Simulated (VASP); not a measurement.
Input of a VASP 6.6.1 run:

The input INCAR:

```
PREC = Accurate
ENCUT = 600
EDIFF = 1E-6
ISMEAR = 0
SIGMA = 0.02
LREAL = F
LASPH = T
NELM = 120
ALGO = Normal
ISIF = 2
LWAVE = F
LCHARG = T
GGA = PE
IVDW = 12
LELF = T
LVHAR = T
NBANDS = 15
GGA_COMPAT = F
```

File KPOINTS:

```
regular mesh
0
Gamma
  6 6 4
```

POSCAR

```
MgI2
1.0
    3.9964492248      0.0000000000      0.0000000000
   -1.9982246124      3.4610265536      0.0000000000
    0.0000000000      0.0000000000      6.4167310806
Mg I
1 2
Direct
    0.0000000000      0.0000000000      0.0000000000
    0.3333333333      0.6666666667      0.2606877660
    0.6666666667      0.3333333333      0.7393122340
```

Potentials or basis: VASP PAW PBE potentials, release 64 (Mg, I).

The run is started by

```sh
$ cat potpaw_PBE.64/Mg/POTCAR potpaw_PBE.64/I/POTCAR > POTCAR
$ mpirun -np 1 vasp_std > vasp.out
```

(1) Estimate the largest force.

(2) Estimate the pressure.

(3) What does it give for the band gap on the k mesh?

(4) Predict the dispersion energy per atom.

Results:

(1) 0.009 eV/Å.

(2) 3.3 GPa.

(3) 3.33 eV (least direct gap 3.91 eV).

(4) -0.359 eV.

Caveat: the cell stands under pressure; spin-orbit coupling is left out, which moves the levels of the heavy elements.

Run time: the PBE+D3(BJ) single point behind this (3 atoms in its input) needed 51 s on one MPI rank of Intel Xeon 8481C. The host was shared with other jobs.
